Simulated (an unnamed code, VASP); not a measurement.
Two plane-wave programs on Cd2S

```
Cd S
1.0
     0.00000    4.03512    4.03512
     4.03512    0.00000    4.03512
     4.03512    4.03512    0.00000
Cd S
4 2
Direct
  0.12500 0.62500 0.12500
  0.12500 0.12500 0.62500
  0.62500 0.12500 0.12500
  0.12500 0.12500 0.12500
  0.75000 0.75000 0.75000
  0.50000 0.50000 0.50000
```

Change from the starting cell: species swapped into the YbFe2 type (Fd-3m, No. 227).

Alike in both runs: task relaxation of cell and atoms; functional PBE; k mesh 8 × 8 × 8; occupations gaussian, width 0.02 eV; no spin polarisation.

|  | VASP | unnamed code |
| --- | --- | --- |
| version | VASP 6.6.1 | unnamed code |
| potentials or method | VASP PAW PBE potentials, release 64 (Cd, S) | scalar-relativistic, plane waves, PAW |
| plane-wave cutoff (eV) | 600 | 420 |
| valence electrons in the cell | 60 | 92 |

VASP gave:

```
gap on the k mesh at the Fermi level, each at its own relaxed structure (eV)  : 0.34
relaxed volume (Å³/atom)                                                      : 22.01
relaxed length of the cell vector where the two differ most in proportion (Å) : 5.716
```

What did the unnamed code give for the same quantities?

gap on the k mesh at the Fermi level, each at its own relaxed structure (eV): 0.35; relaxed volume (Å³/atom): 21.90; relaxed length of the cell vector where the two differ most in proportion (Å): 5.707.

VASP's potentials hold 60 valence electrons a cell and the unnamed code's 92, so a difference there can come from the potentials and not from the codes.

Time and hardware:

|  | VASP | unnamed code |
| --- | --- | --- |
| wall time | not given | 24 s |
| run on | 1 core | 1 thread |
| processor | AMD EPYC 9R45 (Zen 5) | Arm Neoverse V2 |
| launch command | `mpirun -np 1 vasp_std > vasp.out` | `dft run input.yaml --threads 1 --pin off --max-ram 2048MiB --backend cpu --events-out ev --progress --plain --runs-dir out` |

Each time is that of a single run on a host shared with other jobs, which can slow it. The unnamed code's time covers its whole relaxation, of 2 steps. The unnamed code was a development build.
